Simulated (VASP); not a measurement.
# Nb2WS2 (P-3m1) in VASP: single point with PBE

Aim: the single point of Nb2WS2 with PBE.

Program: VASP 6.6.1. These are calculated values, not measurements. Logs are shortened: lines on timing, memory, paths and dates and some standing lists are left out, and cuts for length are marked.

### Step 1. The cell of the first run

The structure is trigonal, space group P-3m1 (No. 164). The conventional cell has a = 3.232 Å, b = 3.232 Å, c = 10.832 Å, α = 90.00°, β = 90.00°, γ = 120.00°. Nb (site symmetry 3m) has 3 S at 2.46 Å and 3 W at 2.78 Å and 6 Nb at 3.23 Å within 3.3 Å. Within 3.7 Å of W (site symmetry -3m) lie 6 Nb at 2.78 Å and 6 W at 3.23 Å. Within 3.3 Å of S (site symmetry 3m) lie 3 Nb at 2.46 Å and 6 S at 3.23 Å.

### Step 2. Single point, PBE

Contents of INCAR:

```
PREC = Accurate
ENCUT = 500
EDIFF = 1E-6
ISMEAR = 0
SIGMA = 0.1
LREAL = F
LASPH = T
NELM = 120
ALGO = Normal
ISIF = 2
LWAVE = F
LCHARG = T
GGA = PE
LELF = T
LVHAR = T
NBANDS = 34
GGA_COMPAT = F
```

Contents of KPOINTS:

```
regular mesh
0
Gamma
  6 6 2
```

Contents of POSCAR:

```
Nb2WS2
1.0
    3.2317720278      0.0000000000      0.0000000000
   -1.6158860139      2.7987966753      0.0000000000
    0.0000000000      0.0000000000     10.8315726435
Nb W S
2 1 2
Direct
    0.3333333333      0.6666666667      0.1907313642
    0.6666666667      0.3333333333      0.8092686358
    0.0000000000      0.0000000000      0.0000000000
    0.6666666667      0.3333333333      0.3380877920
    0.3333333333      0.6666666667      0.6619122080
```

Potentials or basis: VASP PAW PBE potentials, release 64 (Nb_sv, W_sv, S).

Launch:

```sh
$ cat potpaw_PBE.64/Nb_sv/POTCAR potpaw_PBE.64/W_sv/POTCAR potpaw_PBE.64/S/POTCAR > POTCAR
$ mpirun -np 1 vasp_std > vasp.out
```

OUTCAR:

```text
PREC = Accurate
   ENCUT = 500
   EDIFF = 1E-6
   ISMEAR = 0
   LREAL = F
   LASPH = T
   NELM = 120
   ISIF = 2
   GGA = PE

 ion  position               nearest neighbor table
   1  0.333  0.667  0.191-   4 2.46   4 2.46   4 2.46   3 2.78   3 2.78   3 2.78
   2  0.667  0.333  0.809-   5 2.46   5 2.46   5 2.46   3 2.78   3 2.78   3 2.78
   3  0.000  0.000  0.000-   1 2.78   2 2.78   1 2.78   2 2.78   2 2.78   1 2.78
   4  0.667  0.333  0.338-   1 2.46   1 2.46   1 2.46
   5  0.333  0.667  0.662-   2 2.46   2 2.46   2 2.46

  LATTYP: Found a hexagonal cell.
 ALAT       =     3.2317720278
 C/A-ratio  =     3.3515893294

  Lattice vectors:

 A1 = (   3.2317720278,   0.0000000000,   0.0000000000)
 A2 = (  -1.6158860139,   2.7987966753,   0.0000000000)
 A3 = (   0.0000000000,   0.0000000000,  10.8315726435)

Analysis of symmetry for initial positions (statically):
=====================================================================
 Subroutine PRICEL returns:
 Original cell was already a primitive cell.

 Routine SETGRP: Setting up the symmetry group for a
 hexagonal supercell.

 Subroutine GETGRP returns: Found 12 space group operations
 (whereof 12 operations were pure point group operations)
 out of a pool of 24 trial point group operations.

The static configuration has the point symmetry D_3d.

Analysis of symmetry for dynamics (positions and initial velocities):
=====================================================================
 Subroutine PRICEL returns:
 Original cell was already a primitive cell.

 Routine SETGRP: Setting up the symmetry group for a
 hexagonal supercell.

 Subroutine GETGRP returns: Found 12 space group operations
 (whereof 12 operations were pure point group operations)
 out of a pool of 24 trial point group operations.

The dynamic configuration has the point symmetry D_3d.

 Subroutine INISYM returns: Found 12 space group operations
 (whereof 12 operations are pure point group operations),
 and found     1 'primitive' translations

----------------------------------------------------------------------------------------

                                     Primitive cell

  volume of cell :      97.9724

  direct lattice vectors                    reciprocal lattice vectors
     3.231772028  0.000000000  0.000000000     0.309427766  0.178648204  0.000000000
    -1.615886014  2.798796675  0.000000000     0.000000000  0.357296408  0.000000000
     0.000000000  0.000000000 10.831572643     0.000000000  0.000000000  0.092322697

  length of vectors
     3.231772028  3.231772028 10.831572643     0.357296408  0.357296408  0.092322697

  position of ions in fractional coordinates (direct lattice)
     0.333333333  0.666666667  0.190731364
     0.666666667  0.333333333  0.809268636
     0.000000000  0.000000000  0.000000000
     0.666666667  0.333333333  0.338087792
     0.333333333  0.666666667  0.661912208

  ion indices of the primitive-cell ions
   primitive index   ion index
                 1           1
                 2           2
                 3           3
                 4           4
                 5           5

----------------------------------------------------------------------------------------

 KPOINTS: regular mesh

Automatic generation of k-mesh.
 Grid dimensions read from file:
 generate k-points for:    6    6    2

 Generating k-lattice:

  Cartesian coordinates                     Fractional coordinates (reciprocal lattice)
     0.051571294  0.029774701  0.000000000     0.166666667  0.000000000  0.000000000
     0.000000000  0.059549401  0.000000000     0.000000000  0.166666667  0.000000000
     0.000000000  0.000000000  0.046161349     0.000000000  0.000000000  0.500000000

  Length of vectors
     0.059549401  0.059549401  0.046161349

  Shift w.r.t. Gamma in fractional coordinates (k-lattice)
     0.000000000  0.000000000  0.000000000

 Subroutine IBZKPT returns following result:
 ===========================================

 Found     14 irreducible k-points:

 Following reciprocal coordinates:
            Coordinates               Weight
  0.000000  0.000000  0.000000      1.000000
  0.166667  0.000000  0.000000      6.000000
  0.333333  0.000000  0.000000      6.000000
  0.500000  0.000000  0.000000      3.000000
  0.166667  0.166667  0.000000      6.000000
  0.333333  0.166667  0.000000     12.000000
  0.333333  0.333333  0.000000      2.000000
  0.000000  0.000000  0.500000      1.000000
  0.166667  0.000000  0.500000      6.000000
  0.333333  0.000000  0.500000      6.000000
  0.500000  0.000000  0.500000      3.000000
  0.166667  0.166667  0.500000      6.000000
  0.333333  0.166667  0.500000     12.000000
  0.333333  0.333333  0.500000      2.000000
   k-points           NKPTS =     14   k-points in BZ     NKDIM =     14   number of bands    NBANDS=     34
   number of dos      NEDOS =    301   number of ions     NIONS =      5
   total plane-waves  NPLWV =  46080
   dimension x,y,z NGX =    24 NGY =   24 NGZ =   80
   dimension x,y,z NGXF=    48 NGYF=   48 NGZF=  160
   ions per type =               2   1   2
   NGX,Y,Z   is equivalent  to a cutoff of  12.35, 12.35, 12.28 a.u.
   NGXF,Y,Z  is equivalent  to a cutoff of  24.69, 24.69, 24.56 a.u.
 SYSTEM =  unknown system
   PREC   = accura    normal or accurate (medium, high low for compatibility)
   ISTART =      0    job   : 0-new  1-cont  2-samecut
   ICHARG =      2    charge: 1-file 2-atom 10-const
   ISPIN  =      1    spin polarized calculation?
   LNONCOLLINEAR =      F non collinear calculations
   LSORBIT =      F    spin-orbit coupling
   LASPH  =      T    aspherical Exc in radial PAW
   ENCUT  =  500.0 eV  36.75 Ry    6.06 a.u.   5.89  5.89 19.75*2*pi/ulx,y,z
   NELM   =    120;   NELMIN=  2; NELMDL= -5     # of ELM steps
   EDIFF  = 0.1E-05   stopping-criterion for ELM
   LREAL  =      F    real-space projection
   EDIFFG = 0.1E-04   stopping-criterion for IOM
   NSW    =      0    number of steps for IOM
   IBRION =     -1    ionic relax: 0-MD 1-quasi-New 2-CG
   NFREE  =      0    steps in history (QN), initial steepest desc. (CG)
   ISIF   =      2    stress and relaxation
   ISYM   =      2    0-nonsym 1-usesym 2-fastsym
   POTIM  = 0.5000    time-step for ionic-motion
   TEBEG  =    0.0;   TEEND  =   0.0 temperature during run
   PSTRESS=    0.0 pullay stress
   NELECT =      52.0000    total number of electrons
   NUPDOWN=      -1.0000    fix difference up-down
   EMIN   =  10.00;   EMAX   =-10.00  energy-range for DOS
   EFERMI =   0.00;   METHOD = LEGACY
   ISMEAR =     0;   SIGMA  =   0.10  broadening in eV -4-tet -1-fermi 0-gaus
   EFERMI_NEDOS =   21; number of points for ismear=-14 and -15
   IALGO  =     38    algorithm
   IMIX   =      4    mixing-type and parameters
     AMIX     =   0.40;   BMIX     =  1.00
     AMIX_MAG =   1.60;   BMIX_MAG =  1.00
  volume/ion in A,a.u.               =      19.59       132.23
  Fermi-wavevector in a.u.,A,eV,Ry     =   1.325485  2.504803 23.904211  1.756910
  Thomas-Fermi vector in A             =   2.454942
   LORBIT       =      0    0 simple, 1 ext, 2 COOP (PROOUT), +10 PAW based schemes
   GGA     = PE    functional components
   LHFCALC =     F    Hartree Fock is set to
   AEXX    =    0.0000 exact exchange contribution
   IVDW    =     0    specifies the selected vdW correction
   LEPSILON=     F    determine dielectric tensor
   LRPA    =     F    only Hartree local field effects (RPA)
 non-spin polarized calculation
 Gauss-broadening in eV      SIGMA  =   0.10
  energy-cutoff  :      500.00
  volume of cell :       97.97
 maximum number of plane-waves:      2526
 NGX is ok and might be reduce to    24

 number of electron      52.0000006 magnetization

 Free energy of the ion-electron system (eV)
  ---------------------------------------------------
  ext. energy  EPLUGINS =         0.00000000
  ---------------------------------------------------
  free energy    TOTEN  =       -43.80989422 eV

  energy without entropy =      -43.80107332  energy(sigma->0) =      -43.80548377

 E-fermi :   7.5184     XC(G=0): -10.9778

 val. band max:        7.4886434918   @ k =   0.5000   0.0000   0.0000
 cond. band min:       7.7078484703   @ k =   0.1667   0.0000   0.0000
 fundamental gap:      0.2192049785
 Fermi energy:         7.5184239425

 k-point     1 :       0.0000    0.0000    0.0000
  band No.  band energies     occupation
      1     -66.0853      2.00000
      2     -47.3956      2.00000
      3     -47.3936      2.00000
      4     -30.2571      2.00000
      5     -30.1943      2.00000
      6     -30.1943      2.00000
[... 26 lines left out ...]
     33       9.6741      0.00000
     34      10.6383      0.00000

 k-point     2 :       0.1667    0.0000    0.0000
  band No.  band energies     occupation
      1     -66.0821      2.00000
      2     -47.3826      2.00000
      3     -47.3812      2.00000
      4     -30.2605      2.00000
      5     -30.2484      2.00000
      6     -30.2105      2.00000
[... 26 lines left out ...]
     33      10.1308      0.00000
     34      10.7547      0.00000

 k-point     3 :       0.3333    0.0000    0.0000
  band No.  band energies     occupation
      1     -66.0757      2.00000
      2     -47.3567      2.00000
      3     -47.3561      2.00000
      4     -30.3906      2.00000
      5     -30.2427      2.00000
      6     -30.2312      2.00000
[... 26 lines left out ...]
     33      10.7073      0.00000
     34      11.1700      0.00000

 k-point     4 :       0.5000    0.0000    0.0000
  band No.  band energies     occupation
      1     -66.0724      2.00000
      2     -47.3439      2.00000
      3     -47.3433      2.00000
      4     -30.4546      2.00000
      5     -30.2588      2.00000
      6     -30.2227      2.00000
[... 26 lines left out ...]
     33      11.4247      0.00000
     34      11.6815      0.00000

 k-point     5 :       0.1667    0.1667    0.0000
  band No.  band energies     occupation
      1     -66.0773      2.00000
      2     -47.3631      2.00000
      3     -47.3625      2.00000
      4     -30.3461      2.00000
      5     -30.2473      2.00000
      6     -30.2354      2.00000
[... 26 lines left out ...]
     33      10.8223      0.00000
     34      11.0786      0.00000

 k-point     6 :       0.3333    0.1667    0.0000
  band No.  band energies     occupation
      1     -66.0724      2.00000
      2     -47.3438      2.00000
      3     -47.3435      2.00000
      4     -30.4219      2.00000
      5     -30.2925      2.00000
      6     -30.2225      2.00000
[... 26 lines left out ...]
     33      11.2519      0.00000
     34      11.4320      0.00000

 k-point     7 :       0.3333    0.3333    0.0000
  band No.  band energies     occupation
      1     -66.0708      2.00000
      2     -47.3372      2.00000
      3     -47.3372      2.00000
      4     -30.3778      2.00000
      5     -30.3778      2.00000
      6     -30.2180      2.00000
[... 26 lines left out ...]
     33      10.6909      0.00000
     34      11.9178      0.00000

 k-point     8 :       0.0000    0.0000    0.5000
  band No.  band energies     occupation
      1     -66.0853      2.00000
      2     -47.3956      2.00000
      3     -47.3936      2.00000
      4     -30.2572      2.00000
      5     -30.1943      2.00000
      6     -30.1943      2.00000
[... 26 lines left out ...]
     33       9.6778      0.00000
     34      10.6123      0.00000

 k-point     9 :       0.1667    0.0000    0.5000
  band No.  band energies     occupation
      1     -66.0821      2.00000
      2     -47.3826      2.00000
      3     -47.3812      2.00000
      4     -30.2605      2.00000
      5     -30.2484      2.00000
      6     -30.2105      2.00000
[... 26 lines left out ...]
     33      10.1283      0.00000
     34      10.8593      0.00000

 k-point    10 :       0.3333    0.0000    0.5000
  band No.  band energies     occupation
      1     -66.0757      2.00000
      2     -47.3567      2.00000
      3     -47.3561      2.00000
      4     -30.3906      2.00000
      5     -30.2427      2.00000
      6     -30.2312      2.00000
[... 26 lines left out ...]
     33      10.8449      0.00000
     34      11.2130      0.00000

 k-point    11 :       0.5000    0.0000    0.5000
  band No.  band energies     occupation
      1     -66.0724      2.00000
      2     -47.3439      2.00000
      3     -47.3433      2.00000
      4     -30.4546      2.00000
      5     -30.2588      2.00000
      6     -30.2227      2.00000
[... 26 lines left out ...]
     33      11.4607      0.00000
     34      11.6368      0.00000

 k-point    12 :       0.1667    0.1667    0.5000
  band No.  band energies     occupation
      1     -66.0773      2.00000
      2     -47.3631      2.00000
      3     -47.3625      2.00000
      4     -30.3461      2.00000
      5     -30.2473      2.00000
      6     -30.2354      2.00000
[... 26 lines left out ...]
     33      10.6993      0.00000
     34      10.8985      0.00000

 k-point    13 :       0.3333    0.1667    0.5000
  band No.  band energies     occupation
      1     -66.0725      2.00000
      2     -47.3438      2.00000
      3     -47.3435      2.00000
      4     -30.4219      2.00000
      5     -30.2926      2.00000
      6     -30.2225      2.00000
[... 26 lines left out ...]
     33      11.2614      0.00000
     34      11.3368      0.00000

 k-point    14 :       0.3333    0.3333    0.5000
  band No.  band energies     occupation
      1     -66.0708      2.00000
      2     -47.3372      2.00000
      3     -47.3372      2.00000
      4     -30.3778      2.00000
      5     -30.3778      2.00000
      6     -30.2180      2.00000
[... 26 lines left out ...]
     33      10.6977      0.00000
     34      12.0824      0.00000

------------------------ aborting loop because EDIFF is reached ----------------------------------------

  FORCE on cell =-STRESS in cart. coord.  units (eV):
  Direction    XX          YY          ZZ          XY          YZ          ZX
  --------------------------------------------------------------------------------------
  -------------------------------------------------------------------------------------
  Total        0.0830610      0.0830610     -0.0049464      0.0000000     -0.0000000      0.0000000
  in kB        1.3583271      1.3583271     -0.0808895      0.0000000     -0.0000000      0.0000000
  external PRESSURE =       0.8785882 kB  Pullay stress =       0.0000000 kB

 VOLUME and BASIS-vectors are now :
 -----------------------------------------------------------------------------
  energy-cutoff  :      500.00
  volume of cell :       97.97
      direct lattice vectors                 reciprocal lattice vectors
     3.231772028  0.000000000  0.000000000     0.309427766  0.178648204  0.000000000
    -1.615886014  2.798796675  0.000000000     0.000000000  0.357296408  0.000000000
     0.000000000  0.000000000 10.831572643     0.000000000  0.000000000  0.092322697

 POSITION                                       TOTAL-FORCE (eV/Angst)
 -----------------------------------------------------------------------------------
     -0.00000      1.86586      2.06592         0.000000      0.000000      0.014897
      1.61589      0.93293      8.76565        -0.000000      0.000000     -0.014897
      0.00000      0.00000      0.00000        -0.000000      0.000000      0.000000
      1.61589      0.93293      3.66202        -0.000000      0.000000      0.003992
     -0.00000      1.86586      7.16955         0.000000      0.000000     -0.003992
 -----------------------------------------------------------------------------------
    total drift:                               -0.000000      0.000000      0.000000

  FREE ENERGIE OF THE ION-ELECTRON SYSTEM (eV)
  ---------------------------------------------------
  free  energy   TOTEN  =       -43.8098942161 eV

  energy  without entropy=      -43.8010733192  energy(sigma->0) =      -43.80548377
```

It took 49 s on 1 thread of Intel Xeon 8481C, shared host; peak memory 0.22 GiB.

What came out:

* Free energy: -43.8099 eV
* Pressure: 0.1 GPa
* Largest force: 0.015 eV/Å
* Band gap on the k mesh: zero (bands 26 and 27 overlap by 0.89 eV)

Forces on the atoms (eV/Å):
```
Nb   0.000  0.000  0.015
Nb   0.000  0.000 -0.015
W    0.000  0.000  0.000
S    0.000  0.000  0.004
S    0.000  0.000 -0.004
```

Caveat: the k points lie up to 0.37 Å⁻¹ apart, too coarse for converged energies and pressures of a metal; spin-orbit coupling is left out, which moves the levels of the heavy elements; this functional lacks dispersion, which binds layers or chains, so the pressure and a relaxed spacing across them are unreliable.

The gap in the log of VASP goes by the Fermi energy; the results here count the filled bands.